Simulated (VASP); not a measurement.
# Al16Si in VASP: a series of runs

The runs below take Al16Si through single point, with PBE.

Program: VASP 6.6.1. These are calculated values, not measurements. Logs are shortened: lines on timing, memory, paths and dates and some standing lists are left out, and cuts for length are marked.

## 1. The cell of the first run

The cell holds a slab with vacuum, 17 atoms: a = 8.100 Å, b = 5.728 Å, c = 17.296 Å, α = 90.00°, β = 90.00°, γ = 90.00°.

## 2. Single point, PBE

Input file INCAR:

```
PREC = Accurate
ENCUT = 520
EDIFF = 1E-6
ISMEAR = 0
SIGMA = 0.1
LREAL = Auto
LASPH = True
NELM = 60
ALGO = Normal
ISIF = 2
LWAVE = False
LCHARG = False
GGA = PE
NBANDS = 40
```

Input file KPOINTS:

```
regular mesh
0
Gamma
  3 4 1
```

Input file POSCAR:

```
Al16Si
1.0
    8.1000000000      0.0000000000      0.0000000000
    0.0000000000      5.7275650000      0.0000000000
    0.0000000000      0.0000000000     17.2956740000
Al Si
16 1
Direct
    0.2500000000      0.2499999564      0.0578179260
    0.7500000000      0.2499999564      0.0578179260
    0.2500000000      0.7500000436      0.0578179260
    0.7500000000      0.7500000436      0.0578179260
    0.0027914815      0.0066124086      0.1355388058
    0.4971775309      0.0065153342      0.1355210557
   -0.0011262963      0.5025863521      0.1355918827
    0.5011559259      0.5024899761      0.1355413498
    0.2500435802      0.2661247843      0.2227440226
    0.7499106173      0.2557673287      0.2203279271
    0.2498481481      0.7548239086      0.2289471922
    0.7498417284      0.7556219790      0.2158718417
    0.0027418519      0.0289014616      0.3003048624
    0.4973109877      0.0276686515      0.3002541560
   -0.0139591358      0.5110807123      0.3047756913
    0.5135562963      0.5102279939      0.3047170639
    0.7503846914     -0.1783709133      0.3610664725
```

Potentials or basis: VASP PAW PBE potentials, release 64 (Al, Si).

The run is started by

```sh
$ cat potpaw_PBE.64/Al/POTCAR potpaw_PBE.64/Si/POTCAR > POTCAR
$ mpirun -np 1 vasp_std > vasp.out
```

OUTCAR:

```text
PREC = Accurate
   ENCUT = 520
   EDIFF = 1E-6
   ISMEAR = 0
   LREAL = Auto
   LASPH = True
   NELM = 60
   ISIF = 2
   GGA = PE

 ion  position               nearest neighbor table
   1  0.250  0.250  0.058-   6 2.79   5 2.79   8 2.83   7 2.84   9 2.85   3 2.86   3 2.86
   2  0.750  0.250  0.058-  10 2.81   5 2.82   6 2.82   8 2.82   7 2.82   4 2.86   4 2.86
   3  0.250  0.750  0.058-   7 2.82   8 2.82   6 2.82   5 2.82   1 2.86   1 2.86  11 2.96
   4  0.750  0.750  0.058-  12 2.73   8 2.81   7 2.81   6 2.86   5 2.86   2 2.86   2 2.86
   5  0.003  0.007  0.136-   1 2.79   2 2.82   3 2.82   7 2.84  13 2.85   4 2.86  12 2.86   7 2.89
                            10 2.90   9 2.91  11 2.95
   6  0.497  0.007  0.136-   1 2.79   2 2.82   3 2.82   8 2.84  14 2.85   4 2.86  12 2.86   8 2.89
                            10 2.89   9 2.91  11 2.95
   7  0.999  0.503  0.136-   4 2.81   3 2.82   2 2.82   1 2.84   5 2.84  12 2.85  10 2.87   9 2.87
                             5 2.89  15 2.93  11 2.97
   8  0.501  0.502  0.136-   4 2.81   3 2.82   2 2.82   1 2.83   6 2.84  12 2.84  10 2.86   9 2.87
                             6 2.89  16 2.93  11 2.97
   9  0.250  0.266  0.223-  13 2.77  14 2.77  11 2.80   1 2.85   8 2.87   7 2.87   6 2.91   5 2.91
                            16 2.92  15 2.92  11 2.93
  10  0.750  0.256  0.220-  13 2.79  14 2.79   2 2.81  16 2.81  15 2.82  12 2.86   8 2.86  12 2.87
                             7 2.87   6 2.89   5 2.90
  11  0.250  0.755  0.229-   9 2.80  14 2.83  13 2.83  15 2.87  16 2.87   9 2.93   5 2.95   6 2.95
                             3 2.96   7 2.97   8 2.97
  12  0.750  0.756  0.216-  17 2.54   4 2.73  15 2.83  16 2.83   8 2.84   7 2.85   6 2.86   5 2.86
                            10 2.86  10 2.87  14 2.96  13 2.96
  13  0.003  0.029  0.300-  17 2.59  15 2.77   9 2.77  10 2.79  11 2.83   5 2.85  12 2.96  15 2.97

  14  0.497  0.028  0.300-  17 2.59  16 2.77   9 2.77  10 2.79  11 2.83   6 2.85  12 2.96  16 2.97

  15  0.986  0.511  0.305-  13 2.77  17 2.78  10 2.82  12 2.83  11 2.87   9 2.92   7 2.93  13 2.97

  16  0.514  0.510  0.305-  14 2.77  17 2.79  10 2.81  12 2.83  11 2.87   9 2.92   8 2.93  14 2.97

  17  0.750  0.822  0.361-  12 2.54  13 2.59  14 2.59  15 2.78  16 2.79

  LATTYP: Found a simple orthorhombic cell.
 ALAT       =     5.7275650000
 B/A-ratio  =     1.4142135445
 C/A-ratio  =     3.0197254854

  Lattice vectors:

 A1 = (   0.0000000000,  -5.7275650000,   0.0000000000)
 A2 = (   8.1000000000,   0.0000000000,   0.0000000000)
 A3 = (   0.0000000000,   0.0000000000,  17.2956740000)

Analysis of symmetry for initial positions (statically):
=====================================================================
 Subroutine PRICEL returns:
 Original cell was already a primitive cell.

 Routine SETGRP: Setting up the symmetry group for a
 simple orthorhombic supercell.

 Subroutine GETGRP returns: Found  1 space group operations
[... 142 lines left out ...]
   EMIN   =  10.00;   EMAX   =-10.00  energy-range for DOS
   EFERMI =   0.00;   METHOD = LEGACY
   ISMEAR =     0;   SIGMA  =   0.10  broadening in eV -4-tet -1-fermi 0-gaus
   EFERMI_NEDOS =   21; number of points for ismear=-14 and -15
   IALGO  =     38    algorithm
   IMIX   =      4    mixing-type and parameters
     AMIX     =   0.40;   BMIX     =  1.00
     AMIX_MAG =   1.60;   BMIX_MAG =  1.00
  volume/ion in A,a.u.               =      47.20       318.52
  Fermi-wavevector in a.u.,A,eV,Ry     =   0.657575  1.242636  5.883220  0.432404
  Thomas-Fermi vector in A             =   1.729125
   LORBIT       =      0    0 simple, 1 ext, 2 COOP (PROOUT), +10 PAW based schemes
   GGA     = PE    functional components
   LHFCALC =     F    Hartree Fock is set to
   AEXX    =    0.0000 exact exchange contribution
   IVDW    =     0    specifies the selected vdW correction
   LEPSILON=     F    determine dielectric tensor
   LRPA    =     F    only Hartree local field effects (RPA)
 non-spin polarized calculation
 Gauss-broadening in eV      SIGMA  =   0.10
  energy-cutoff  :      520.00
  volume of cell :      802.40
 maximum number of plane-waves:     21630
   NGX = 31   NGY = 21   NGZ = 65

 number of electron      52.0000000 magnetization

 Free energy of the ion-electron system (eV)
  ---------------------------------------------------
  ext. energy  EPLUGINS =         0.00000000
  ---------------------------------------------------
  free energy    TOTEN  =       -59.63850056 eV

  energy without entropy =      -59.61477034  energy(sigma->0) =      -59.62663545

 E-fermi :   0.1000     XC(G=0):  -4.7317

 val. band max:        0.0648226967   @ k =   0.3333   0.0000   0.0000
 cond. band min:       0.1324722434   @ k =   0.3333   0.0000   0.0000
 fundamental gap:      0.0676495467
 Fermi energy:         0.0999527405

 k-point     1 :       0.0000    0.0000    0.0000
  band No.  band energies     occupation
      1     -10.2837      2.00000
      2      -8.7127      2.00000
      3      -7.9169      2.00000
      4      -7.8893      2.00000
      5      -6.6665      2.00000
      6      -5.7715      2.00000
[... 276 lines left out ...]
     37       2.8043      0.00000
     38       2.8402      0.00000
 [bands above 38 left out]

------------------------ aborting loop because EDIFF is reached ----------------------------------------

  FORCE on cell =-STRESS in cart. coord.  units (eV):
  Direction    XX          YY          ZZ          XY          YZ          ZX
  --------------------------------------------------------------------------------------
  -------------------------------------------------------------------------------------
  Total       -7.8763298     -8.5609091      0.5302170      0.0094072     -1.4098826     -0.0058825
  in kB      -15.7268570    -17.0937729      1.0586971      0.0187837     -2.8151465     -0.0117457
  external PRESSURE =     -10.5873110 kB  Pullay stress =       0.0000000 kB

 VOLUME and BASIS-vectors are now :
 -----------------------------------------------------------------------------
  energy-cutoff  :      520.00
  volume of cell :      802.40
      direct lattice vectors                 reciprocal lattice vectors
     8.100000000  0.000000000  0.000000000     0.123456790  0.000000000  0.000000000
     0.000000000  5.727565000  0.000000000     0.000000000  0.174594265  0.000000000
     0.000000000  0.000000000 17.295674000     0.000000000  0.000000000  0.057817926

 POSITION                                       TOTAL-FORCE (eV/Angst)
 -----------------------------------------------------------------------------------
      2.02500      1.43189      1.00000        -0.000562     -0.010048     -0.122441
      6.07500      1.43189      1.00000        -0.000108      0.124453     -0.043841
      2.02500      4.29567      1.00000        -0.001263      0.084063      0.133164
      6.07500      4.29567      1.00000         0.001469     -0.031342     -0.083733
      0.02261      0.03787      2.34423         0.005380      0.013754      0.006003
      4.02714      0.03732      2.34393        -0.005817      0.014422      0.005936
[... 9 lines left out ...]
      4.15981      2.92236      5.27029         0.098013      0.000182      0.015387
      6.07812      4.70593      6.24489        -0.003973     -0.420072      0.051502
 -----------------------------------------------------------------------------------
    total drift:                                0.003533     -0.013366     -0.009540

  FREE ENERGIE OF THE ION-ELECTRON SYSTEM (eV)
  ---------------------------------------------------
  free  energy   TOTEN  =       -59.6385005551 eV

  energy  without entropy=      -59.6147703377  energy(sigma->0) =      -59.62663545
```

OSZICAR:

```text
N       E                     dE             d eps       ncg     rms          rms(c)
DAV:   1     0.167109572534E+03    0.16711E+03   -0.15439E+04   560   0.916E+02
DAV:   2    -0.489648973087E+02   -0.21607E+03   -0.20508E+03   720   0.154E+02
DAV:   3    -0.622318965637E+02   -0.13267E+02   -0.12842E+02   720   0.356E+01
[... 14 lines left out ...]
DAV:  18    -0.596384299415E+02   -0.17439E-03   -0.13021E-05   592   0.890E-03    0.163E-03
DAV:  19    -0.596384899322E+02   -0.59991E-04   -0.59863E-06   552   0.535E-03    0.672E-04
DAV:  20    -0.596384981312E+02   -0.81989E-05   -0.86879E-07   536   0.224E-03    0.285E-04
DAV:  21    -0.596384998951E+02   -0.17639E-05   -0.27102E-07   456   0.126E-03    0.152E-04
DAV:  22    -0.596385005551E+02   -0.66003E-06   -0.96168E-08   480   0.832E-04
   1 F= -.59638501E+02 E0= -.59626635E+02  d E =-.237302E-01
```

Wall time 14 min (1 thread of Intel Xeon Platinum 8175M at 2.50GHz (Skylake/Cascade Lake), shared host); peak memory 0.79 GiB.

What came out:

* Free energy: -59.6385 eV
* Largest force: 0.423 eV/Å
* Band gap on the k mesh: zero (bands 26 and 27 overlap by 0.75 eV)

Forces in eV/Å, atoms in the order of the input:
```
Al  -0.001 -0.010 -0.122
Al   0.000  0.124 -0.044
Al  -0.001  0.084  0.133
Al   0.001 -0.031 -0.084
Al   0.005  0.014  0.006
Al  -0.006  0.014  0.006
Al   0.027  0.010 -0.004
Al  -0.029  0.009 -0.002
Al   0.000  0.006  0.064
Al   0.001  0.038 -0.093
Al   0.001  0.025  0.106
Al   0.002  0.033 -0.089
Al  -0.131  0.051  0.018
Al   0.132  0.057  0.022
Al  -0.095 -0.004  0.016
Al   0.098  0.000  0.015
Si  -0.004 -0.420  0.052
```

Caveat: there is no dipole correction, which matters where the two faces differ.

## 3. Single point, PBE

Input file INCAR:

```
ALGO = Normal ; EDIFF = 1E-7
ENCUT = 520 ; GGA = PE
ISIF = 2 ; ISMEAR = 0
LASPH = True ; LCHARG = False
LREAL = Auto ; LWAVE = False
NBANDS = 40 ; NELM = 80
PREC = Accurate ; SIGMA = 0.1
```

Input file KPOINTS:

```
k-points
0
Gamma
  3 4 1
```

Input file POSCAR:

```
Al16Si
1.0
    8.1000000000      0.0000000000      0.0000000000
    0.0000000000      5.7275650000      0.0000000000
    0.0000000000      0.0000000000     17.2956740000
Al Si
16 1
Direct
    0.2500000000      0.2499999564      0.0578179260
    0.7500000000      0.2499999564      0.0578179260
    0.2500000000      0.7500000436      0.0578179260
    0.7500000000      0.7500000436      0.0578179260
    0.0013219753      0.0043889506      0.1349138519
    0.4986351852      0.0043693961      0.1348978941
   -0.0044191358      0.5004559529      0.1355088561
    0.5044102469      0.5003735444      0.1353831022
    0.2501085185      0.2659070652      0.2187211091
    0.7499001235      0.2481962230      0.2270201786
    0.2498430864      0.7498682250      0.2221187217
    0.7496848148      0.7442138151      0.2204937489
    0.0217455556      0.0191451341      0.2985175946
    0.4785960494      0.0175819916      0.2985422829
   -0.0004480247      0.5098685043      0.3040018562
    0.4996553086      0.5086315040      0.3038083974
    0.7504853086     -0.0930845831      0.3586800954
```

Potentials or basis: VASP PAW PBE potentials, release 64 (Al, Si).

The run is started by

```sh
$ cat potpaw_PBE.64/Al/POTCAR potpaw_PBE.64/Si/POTCAR > POTCAR
$ mpirun -np 1 vasp_std > vasp.out
```

OUTCAR:

```text
EDIFF = 1E-7
   ENCUT = 520
   GGA = PE
   ISIF = 2
   ISMEAR = 0
   LASPH = True
   LREAL = Auto
   NELM = 80
   PREC = Accurate

 ion  position               nearest neighbor table
   1  0.250  0.250  0.058-   9 2.78   6 2.80   5 2.80   8 2.85   7 2.85   3 2.86   3 2.86
   2  0.750  0.250  0.058-   8 2.80   7 2.80   5 2.81   6 2.81   4 2.86   4 2.86  10 2.93
   3  0.250  0.750  0.058-   6 2.82   5 2.82  11 2.84   8 2.84   7 2.85   1 2.86   1 2.86
   4  0.750  0.750  0.058-   8 2.79   7 2.79  12 2.81   5 2.84   6 2.84   2 2.86   2 2.86
   5  0.001  0.004  0.135-   1 2.80   2 2.81   3 2.82  13 2.84   4 2.84   7 2.84   7 2.89   9 2.90
                            11 2.91  12 2.93  10 2.94
   6  0.499  0.004  0.135-   1 2.80   2 2.81   3 2.82  14 2.84   4 2.84   8 2.84   8 2.89   9 2.90
[... 523 lines left out ...]
  external PRESSURE =      -9.7921681 kB  Pullay stress =       0.0000000 kB

 VOLUME and BASIS-vectors are now :
 -----------------------------------------------------------------------------
  energy-cutoff  :      520.00
  volume of cell :      802.40
      direct lattice vectors                 reciprocal lattice vectors
     8.100000000  0.000000000  0.000000000     0.123456790  0.000000000  0.000000000
     0.000000000  5.727565000  0.000000000     0.000000000  0.174594265  0.000000000
     0.000000000  0.000000000 17.295674000     0.000000000  0.000000000  0.057817926

 POSITION                                       TOTAL-FORCE (eV/Angst)
 -----------------------------------------------------------------------------------
      2.02500      1.43189      1.00000        -0.001013     -0.056387     -0.198504
      6.07500      1.43189      1.00000         0.001099      0.157896      0.110408
      2.02500      4.29567      1.00000        -0.000861      0.092783      0.023012
      6.07500      4.29567      1.00000         0.002229     -0.100927      0.014695
      0.01071      0.02514      2.33343        -0.003969      0.019873     -0.005215
      4.03895      0.02503      2.33315         0.003699      0.018234     -0.004433
[... 9 lines left out ...]
      4.04721      2.91322      5.25457         0.060430      0.034514      0.013780
      6.07893      5.19442      6.20361        -0.000093     -0.378839     -0.022083
 -----------------------------------------------------------------------------------
    total drift:                               -0.003019      0.001760     -0.006347

  FREE ENERGIE OF THE ION-ELECTRON SYSTEM (eV)
  ---------------------------------------------------
  free  energy   TOTEN  =       -59.3097874533 eV

  energy  without entropy=      -59.2761142863  energy(sigma->0) =      -59.29295087
```

stdout:

```text
POSCAR found type information on POSCAR AlSi
 POSCAR found :  2 types and      17 ions
 scaLAPACK will be used
 LDA part: xc-table for (Slater+PW92), standard interpolation
 POSCAR, INCAR and KPOINTS ok, starting setup
 FFT: planning ... GRIDC
 FFT: planning ... GRID_SOFT
 FFT: planning ... GRID
 WAVECAR not read
 entering main loop
```

It took 15 min on 1 thread of Intel Xeon Platinum 8175M at 2.50GHz (Skylake/Cascade Lake), shared host; peak memory 0.8 GiB.

Results:

| Quantity | Value |
| --- | --- |
| Free energy | -59.3098 eV |
| Largest force | 0.379 eV/Å |
| Band gap on the k mesh | zero (bands 26 and 27 overlap by 0.73 eV) |

Forces in eV/Å, atoms in the order of the input:
```
Al  -0.001 -0.056 -0.199
Al   0.001  0.158  0.110
Al  -0.001  0.093  0.023
Al   0.002 -0.101  0.015
Al  -0.004  0.020 -0.005
Al   0.004  0.018 -0.004
Al   0.017  0.005 -0.006
Al  -0.018  0.005 -0.006
Al  -0.001  0.042  0.035
Al   0.001 -0.036  0.004
Al  -0.001  0.034  0.069
Al   0.003 -0.040 -0.075
Al  -0.064  0.081  0.017
Al   0.060  0.086  0.017
Al  -0.059  0.035  0.013
Al   0.060  0.035  0.014
Si   0.000 -0.379 -0.022
```

Caveat: there is no dipole correction, which matters where the two faces differ.

## 4. Single point, PBE

Input file INCAR:

```
SYSTEM = Al16Si
PREC = Accurate
ENCUT = 520
EDIFF = 1E-6
ISMEAR = 0
SIGMA = 0.1
LREAL = Auto
LASPH = .True.
NELM = 80
ALGO = Normal
ISIF = 2
LWAVE = .False.
LCHARG = .True.
GGA = PE
LELF = .True.
LVHAR = .True.
NBANDS = 40
```

Input file KPOINTS:

```
regular mesh
0
Gamma
  3 4 1
  0 0 0
```

Input file POSCAR:

```
Al16Si
1.0
    8.1000000000      0.0000000000      0.0000000000
    0.0000000000      5.7275650000      0.0000000000
    0.0000000000      0.0000000000     17.2956740000
Al Si
16 1
Direct
    0.2500000000      0.2499999564      0.0578179260
    0.7500000000      0.2499999564      0.0578179260
    0.2500000000      0.7500000436      0.0578179260
    0.7500000000      0.7500000436      0.0578179260
    0.0013379012     -0.0044409797      0.1349136206
    0.4986188889     -0.0044175841      0.1348999177
   -0.0043956790      0.4994820661      0.1355056762
    0.5043876543      0.4995709346      0.1353806738
    0.2498445679      0.2500736351      0.2221703531
    0.7496854321      0.2555998928      0.2204483040
    0.2501085185      0.7340368900      0.2187473584
    0.7499003704      0.7516265638      0.2269731148
    0.0216140741     -0.0193045387      0.2985173634
    0.4787288889     -0.0177441897      0.2985457520
   -0.0005813580      0.4900223743      0.3040222659
    0.4997840741      0.4912593746      0.3038278820
    0.7504895062      0.0936563793      0.3587180239
```

The run is started by

```sh
$ cat potpaw_PBE.64/Al/POTCAR potpaw_PBE.64/Si/POTCAR > POTCAR
$ mpirun -np 1 vasp_std > vasp.out
```

It took 13 min on 1 thread of Intel Xeon Platinum 8175M at 2.50GHz (Skylake/Cascade Lake), shared host; peak memory 0.78 GiB.

Results (log left out):

```yaml
Free_energy: -59.3116 eV
Largest_force: 0.382 eV/Å
Band_gap_on_the_k_mesh: zero (bands 26 and 27 overlap by 0.73 eV)
```

Forces on the atoms (eV/Å):
```
Al  -0.001 -0.093  0.024
Al   0.002  0.101  0.013
Al  -0.001  0.056 -0.198
Al   0.001 -0.159  0.109
Al  -0.004 -0.020 -0.005
Al   0.004 -0.018 -0.004
Al   0.017 -0.004 -0.006
Al  -0.019 -0.005 -0.007
Al  -0.001 -0.034  0.071
Al   0.003  0.039 -0.076
Al  -0.001 -0.042  0.035
Al   0.001  0.037  0.004
Al  -0.064 -0.082  0.017
Al   0.061 -0.086  0.018
Al  -0.061 -0.036  0.013
Al   0.061 -0.034  0.014
Si   0.000  0.381 -0.023
```

Levels at points of the mesh, in eV from the Fermi level:
```csv
k point,band 24,band 25,band 26,band 27,band 28,band 29
"(0.00, 0.00, 0.00)",-1.12,-0.56,-0.50,-0.27,-0.15,0.69
"(0.00, 0.50, 0.00)",-0.20,0.17,0.46,0.50,0.51,0.90
```

Caveat: there is no dipole correction, which matters where the two faces differ.

## 5. The runs side by side

| cell | gap on the mesh (eV) | largest force (eV/Å) |
| --- | --- | --- |
| as given, atomic positions A | none | 0.42 |
| as given, atomic positions B | none | 0.38 |
| as given, atomic positions C | none | 0.38 |

Alike in all rows: task single point; level PBE; potentials or basis VASP PAW PBE potentials, release 64 (Al, Si); no spin polarisation; k mesh 3 × 4 × 1; cutoff (eV) 520; smearing gaussian 0.1 eV.

Caveats: there is no dipole correction, which matters where the two faces differ.

Total energies depend on the potentials used, so only differences within one code and one set of settings carry meaning.

The gap in the log of VASP goes by the Fermi energy; the results here count the filled bands.